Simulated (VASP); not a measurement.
A run of VASP 6.6.1 is set up as follows.

File INCAR:

```
ALGO = Normal
DIPOL = 0.5 0.5 0.681
EDIFF = 1E-6
ENCUT = 400
GGA = PS
GGA_COMPAT = False
IDIPOL = 3
ISIF = 2
ISMEAR = 1
LASPH = True
LCHARG = False
LDIPOL = True
LREAL = False
LWAVE = False
NBANDS = 14
NELM = 120
NELMDL = -8
PREC = Accurate
SIGMA = 0.1
```

Contents of KPOINTS:

```
k-points
0
Gamma
  15 15 1
```

The input POSCAR:

```
Al
1.0
    1.4491942663      2.5100780992      0.0000000000
   -2.8983885325      0.0000000000      0.0000000000
    0.0000000000      0.0000000000     29.4741247818
Al
4
Direct
    0.6666666667      0.3333333333      0.5642924107
    0.3333333333      0.6666666667      0.6430933910
    0.0000000000      0.0000000000      0.7195443289
    0.6666666667      0.3333333333      0.7976498043
```

Potentials or basis: VASP PAW PBE potentials, release 64 (Al).

The run is started by

```bash
$ cat potpaw_PBE.64/Al/POTCAR > POTCAR
$ mpirun -np 1 vasp_std > vasp.out
```

Question: What does it give for the largest force?

Answer: 0.104 eV/Å.

Question: What does it give for the band gap on the k mesh?

Answer: Zero (bands 6 and 7 overlap by 1.91 eV).

Forces in eV/Å, atoms in the order of the input:
```
Al   0.000  0.000  0.104
Al   0.000  0.000 -0.092
Al   0.000  0.000  0.036
Al   0.000  0.000 -0.048
```

Caveat: the PAW data sets were made with another functional, which shifts forces and pressure a little.

The PBEsol single point behind this (4 atoms in its input) took 1.7 min of wall time on one MPI rank of Intel Xeon (Emerald Rapids). The host was shared, so the time is rough.
